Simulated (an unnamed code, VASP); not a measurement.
**CaSe in VASP and in the unnamed code**

```
CELL_PARAMETERS angstrom
0.00000 2.95600 2.95600
2.95600 0.00000 2.95600
2.95600 2.95600 0.00000
ATOMIC_POSITIONS crystal
Ca 0.50000 0.50000 0.50000
Se 0.00000 0.00000 0.00000
```

Alike in both runs: task single point; functional r2SCAN50; k mesh 4 × 4 × 4; occupations gaussian, width 0.05 eV; no spin polarisation.

|  | VASP | unnamed code |
| --- | --- | --- |
| version | VASP 6.6.1 | unnamed code |
| potentials or method | VASP PAW PBE potentials, release 64 (Ca_sv, Se) | scalar-relativistic, plane waves, PAW |
| plane-wave cutoff (eV) | 520 | 500 |
| valence electrons in the cell | 16 | 26 |

|  | VASP | unnamed code | unnamed code less VASP |
| --- | --- | --- | --- |
| gap on the k mesh at the Fermi level (eV) | 5.54 | 5.44 | -0.100 |
| least direct gap on the mesh (eV) | 6.70 | 6.63 | -0.078 |
| pressure (GPa) | 0.3 | 0.5 | +0.16 |

VASP's potentials were made for PBE, not for r2SCAN50. VASP's potentials hold 16 valence electrons a cell and the unnamed code's 26, so a difference there can come from the potentials and not from the codes. The unnamed code's warnings: stress exchange threshold loose, stress scf threshold loose.

The k mesh is coarse, so the values compare programs but aren't converged.

Time and hardware:

- unnamed code: 6.9 s of wall time on 4 threads of an Arm Neoverse V2, started by `dft run input.yaml --threads 4 --pin off --max-ram 8192MiB --backend cpu --events-out ev --progress --plain --runs-dir out`.

Each run was timed once on a shared host, so it is rough. A time includes anything else that the run computed. The unnamed code was a development build. These times show the scale of the cost.
